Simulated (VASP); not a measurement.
## ScAl3: single point with PBE

The system is ScAl3.

```xyz
4
Lattice="4.1054 0.0000 0.0000 0.0000 4.1054 0.0000 0.0000 0.0000 4.1054" Properties=species:S:1:pos:R:3 pbc="T T T"
Sc    0.0000    0.0000    0.0000
Al    2.0527    0.0000    2.0527
Al    0.0000    2.0527    2.0527
Al    2.0527    2.0527    0.0000
```

- Program: VASP 6.6.1
- Task: single point
- Functional: PBE
- Potentials or basis: VASP PAW PBE potentials, release 64 (Sc_sv, Al)
- Cutoff: 500 eV
- k mesh: 10 × 10 × 10
- Occupations: methfessel-paxton, width 0.2 eV
- Spin: no spin polarisation
- Dipole correction: no
- Further INCAR settings: ALGO = Normal; EDIFF = 1e-06; NBANDS = 18

```yaml
Pressure: 0.0 GPa
Band_gap_on_the_k_mesh: zero (bands 10 and 11 overlap by 3.74 eV)
```

Levels at points of the mesh, in eV from the Fermi level:
| k point | band 8 | band 9 | band 10 | band 11 | band 12 | band 13 |
| --- | --- | --- | --- | --- | --- | --- |
| (0.00, 0.00, 0.00) | -1.83 | -1.83 | -1.83 | 1.25 | 1.28 | 1.28 |
| (0.50, 0.00, 0.00) | -1.71 | -1.46 | 0.78 | 0.97 | 0.97 | 1.34 |
| (0.50, 0.50, 0.00) | -4.35 | -0.54 | -0.54 | 1.18 | 1.34 | 2.04 |
| (0.50, 0.50, 0.50) | -4.45 | -2.96 | -2.96 | -2.96 | 0.91 | 2.57 |

Run time: 89 s on 1 thread of Intel(R) Xeon(R) Processor (Emerald Rapids) (shared host), peak memory 0.21 GiB.
